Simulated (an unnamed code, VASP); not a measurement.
## One calculation of Li2S, two programs

```xyz
3
Lattice="0.0000 2.8254 2.8254 2.8254 0.0000 2.8254 2.8254 2.8254 0.0000" Properties=species:S:1:pos:R:3 pbc="T T T"
S     0.0000    0.0000    0.0000
Li    4.2381    4.2381    4.2381
Li    1.4127    1.4127    1.4127
```

Change from the starting cell: volume scaled by 0.98.

Alike in both runs: task single point; functional PBEsol; k mesh 8 × 8 × 8; occupations fermi-dirac, width 0.05 eV; no spin polarisation.

|  | VASP | unnamed code |
| --- | --- | --- |
| version | VASP 6.6.1 | unnamed code |
| potentials or method | VASP PAW PBE potentials, release 64 (S, Li_sv), cutoff 750 eV | all-electron LAPW, scalar-relativistic |

The unnamed code gave:

```
gap on the k mesh at the Fermi level (eV) : 3.20
least direct gap on the mesh (eV)         : 4.22
pressure (GPa)                            : 0.1
```

Q: Estimate VASP's values.

A: gap on the k mesh at the Fermi level (eV): 3.20; least direct gap on the mesh (eV): 4.23; pressure (GPa): 0.0.

VASP's potentials were made for PBE, not for PBEsol. The unnamed code ran all-electron here, and VASP with PAW potentials.

Cost of the runs:

- unnamed code: 0.75 s of wall time on 2 threads of an AMD EPYC 9R45 (Zen 5), started by `dft run input.yaml --threads 2 --pin off --max-ram 8192MiB --backend cpu --events-out ev --progress --plain --runs-dir out`.

Each run was timed once on a shared host, so it is rough. A run may also have computed things that aren't shown. The unnamed code was a development build. These times show the scale of the cost.
